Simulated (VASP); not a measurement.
# W (Fm-3m) in VASP: single point with PBEsol+U

Aim: the single point of W with PBEsol+U.

Program: VASP 6.6.1. These are calculated values, not measurements. Logs are shortened: lines on timing, memory, paths and dates and some standing lists are left out, and cuts for length are marked.

**1. The cell of the first run**

Symmetry: Fm-3m, No. 225, cubic system. The conventional cell has a = 3.949 Å, b = 3.949 Å, c = 3.949 Å, α = 90.00°, β = 90.00°, γ = 90.00°. Within 3.7 Å of W (site symmetry m-3m) lie 12 W at 2.79 Å.

This isn't the form of W at room conditions, which is bcc.

**2. Single point, PBEsol+U, non-collinear spin, zero start, spin-orbit coupling (15.39 Å³/atom)**

File INCAR:

```
ALGO = Normal
EDIFF = 1E-6
ENCUT = 500
GGA = PS
GGA_COMPAT = F
ISIF = 2
ISMEAR = 1
LASPH = T
LCHARG = F
LDAU = T
LDAUJ = 0
LDAUL = 2
LDAUPRINT = 1
LDAUTYPE = 2
LDAUU = 5
LMAXMIX = 4
LORBIT = 11
LORBMOM = T
LREAL = F
LSORBIT = T
LWAVE = F
MAGMOM = 0 0 0
NBANDS = 25
NELM = 200
PREC = Accurate
SIGMA = 0.05
```

File KPOINTS:

```
k-points
0
Gamma
  8 8 8
```

File POSCAR:

```
W
1.0
    0.0000000000      1.9743553150      1.9743553150
    1.9743553150      0.0000000000      1.9743553150
    1.9743553150      1.9743553150      0.0000000000
W
1
Direct
    0.0000000000      0.0000000000      0.0000000000
```

Potentials or basis: VASP PAW PBE potentials, release 64 (W_sv).

Run with:

```console
> cat potpaw_PBE.64/W_sv/POTCAR > POTCAR
> mpirun -np 1 vasp_ncl > vasp.out
```

OUTCAR:

```text
EDIFF = 1E-6
   ENCUT = 500
   GGA = PS
   ISIF = 2
   ISMEAR = 1
   LASPH = T
   LORBIT = 11
   LREAL = F
   LSORBIT = T
   NELM = 200
   PREC = Accurate

 ion  position               nearest neighbor table
   1  0.000  0.000  0.000-

  LATTYP: Found a face centered cubic cell.
 ALAT       =     3.9487106300

  Lattice vectors:

 A1 = (   0.0000000000,   1.9743553150,   1.9743553150)
 A2 = (   1.9743553150,   0.0000000000,   1.9743553150)
 A3 = (   1.9743553150,   1.9743553150,   0.0000000000)

Analysis of symmetry for initial positions (statically):
=====================================================================
 Subroutine PRICEL returns:
 Original cell was already a primitive cell.

 Routine SETGRP: Setting up the symmetry group for a
 face centered cubic supercell.

 Subroutine GETGRP returns: Found 48 space group operations
 (whereof 48 operations were pure point group operations)
 out of a pool of 48 trial point group operations.

The static configuration has the point symmetry O_h .

Analysis of symmetry for dynamics (positions and initial velocities):
=====================================================================
 Subroutine PRICEL returns:
 Original cell was already a primitive cell.

 Routine SETGRP: Setting up the symmetry group for a
 face centered cubic supercell.

 Subroutine GETGRP returns: Found 48 space group operations
 (whereof 48 operations were pure point group operations)
 out of a pool of 48 trial point group operations.

The dynamic configuration has the point symmetry O_h .

Analysis of structural, dynamic, and magnetic symmetry:
=====================================================================
 Subroutine PRICEL returns:
 Original cell was already a primitive cell.

 Routine SETGRP: Setting up the symmetry group for a
 face centered cubic supercell.

 Subroutine GETGRP returns: Found 48 space group operations
 (whereof 48 operations were pure point group operations)
 out of a pool of 48 trial point group operations.

The overall configuration has the point symmetry O_h .

 Subroutine INISYM returns: Found 48 space group operations
 (whereof 48 operations are pure point group operations),
 and found     1 'primitive' translations

[... 200 lines left out ...]
 fundamental gap:      0.0956390528
 Fermi energy:        12.0174230091

 k-point     1 :       0.0000    0.0000    0.0000
  band No.  band energies     occupation
      1     -62.3870      1.00000
      2     -62.3870      1.00000
      3     -32.0240      1.00000
      4     -32.0240      1.00000
      5     -23.0073      1.00000
      6     -23.0073      1.00000
[... 661 lines left out ...]
     24      27.5870      0.00000
     25      29.4620      0.00000

 [... further k-points ...]

------------------------ aborting loop because EDIFF is reached ----------------------------------------

  FORCE on cell =-STRESS in cart. coord.  units (eV):
  Direction    XX          YY          ZZ          XY          YZ          ZX
  --------------------------------------------------------------------------------------
  -------------------------------------------------------------------------------------
  Total        3.0126895      3.0126895      3.0126895      0.0000000     -0.0000000      0.0000000
  in kB      313.5877050    313.5877050    313.5877050      0.0000000     -0.0000000      0.0000000
  external PRESSURE =     313.5877050 kB  Pullay stress =       0.0000000 kB

 VOLUME and BASIS-vectors are now :
 -----------------------------------------------------------------------------
  energy-cutoff  :      500.00
  volume of cell :       15.39
      direct lattice vectors                 reciprocal lattice vectors
     0.000000000  1.974355315  1.974355315    -0.253247223  0.253247223  0.253247223
     1.974355315  0.000000000  1.974355315     0.253247223 -0.253247223  0.253247223
     1.974355315  1.974355315  0.000000000     0.253247223  0.253247223 -0.253247223

 POSITION                                       TOTAL-FORCE (eV/Angst)
 -----------------------------------------------------------------------------------
      0.00000      0.00000      0.00000        -0.000000      0.000000      0.000000
 -----------------------------------------------------------------------------------
    total drift:                                0.000000      0.000000      0.000000

  FREE ENERGIE OF THE ION-ELECTRON SYSTEM (eV)
  ---------------------------------------------------
  free  energy   TOTEN  =        -8.7662738952 eV

  energy  without entropy=       -8.7656283325  energy(sigma->0) =       -8.76605871

 orbital moment (x)

 # of ion     p       d       tot
 ----------------------------------------
  1         0.000   0.000   0.000
 ----------------------------------------
            0.000   0.000   0.000

 orbital moment (y)

 # of ion     p       d       tot
 ----------------------------------------
  1         0.000   0.000   0.000
 ----------------------------------------
            0.000   0.000   0.000

 orbital moment (z)

 # of ion     p       d       tot
 ----------------------------------------
  1         0.000   0.000   0.000
 ----------------------------------------
            0.000   0.000   0.000

 Spin-Orbit-Coupling matrix elements

 Ion:    1  E_soc:     -1.9453919
 l=   1
     0.0000000    -0.2353370    -0.2353370
    -0.2353370     0.0000000    -0.2353370
    -0.2353370    -0.2353370     0.0000000
 l=   2
     0.0000000    -0.0225811     0.0000000    -0.0225811    -0.0663139
    -0.0225811     0.0000000    -0.0497354    -0.0225811    -0.0165785
     0.0000000    -0.0497354     0.0000000    -0.0497354     0.0000000
    -0.0225811    -0.0225811    -0.0497354     0.0000000    -0.0165785
    -0.0663139    -0.0165785     0.0000000    -0.0165785     0.0000000
 l=   3
     0.0000000     0.0000000     0.0000000     0.0000000     0.0000000     0.0000000     0.0000000
     0.0000000     0.0000000     0.0000000     0.0000000     0.0000000     0.0000000     0.0000000
     0.0000000     0.0000000     0.0000000     0.0000000     0.0000000     0.0000000     0.0000000
     0.0000000     0.0000000     0.0000000     0.0000000     0.0000000     0.0000000     0.0000000
     0.0000000     0.0000000     0.0000000     0.0000000     0.0000000     0.0000000     0.0000000
     0.0000000     0.0000000     0.0000000     0.0000000     0.0000000     0.0000000     0.0000000
     0.0000000     0.0000000     0.0000000     0.0000000     0.0000000     0.0000000     0.0000000

 total charge

# of ion       s       p       d       tot
------------------------------------------
    1        2.439   6.380   3.333  12.152

 magnetization (x)

# of ion       s       p       d       tot
------------------------------------------
    1        0.000   0.000   0.000   0.000

 magnetization (y)

# of ion       s       p       d       tot
------------------------------------------
    1       -0.000   0.000   0.000   0.000

 magnetization (z)

# of ion       s       p       d       tot
------------------------------------------
    1       -0.000   0.000   0.000  -0.000
```

stdout:

```text
POSCAR found type information on POSCAR W
 POSCAR found :  1 types and       1 ions
 scaLAPACK will be used
 -----------------------------------------------------------------------------
|                                                                             |
|                                                                             |
|     You enforced a specific xc type in the INCAR file but a different       |
|     I HOPE YOU KNOW WHAT YOU ARE DOING!                                     |
|                                                                             |
 -----------------------------------------------------------------------------

 LDA part: xc-table for (Slater+PW92), standard interpolation
 POSCAR, INCAR and KPOINTS ok, starting setup
 FFT: planning ... GRIDC
 FFT: planning ... GRID_SOFT
 FFT: planning ... GRID
 WAVECAR not read
 entering main loop
```

Run time: 22 s. Hardware: 1 thread of Intel Xeon 8259CL, shared host; peak memory 0.16 GiB.

Results:

```
Free energy                                           : -8.7663 eV
Pressure                                              : 31.4 GPa
Net moment                                            : 0.00 μB per cell
Valence electrons inside the program's atomic spheres : W 12.15
```

Moments on the atoms (μB; x, y, z):
```
W   0.00 0.00 0.00
```

Caveat: the cell stands under pressure; the PAW data sets were made with another functional, which shifts forces and pressure a little; the U is typed as a test and isn't derived for this compound.
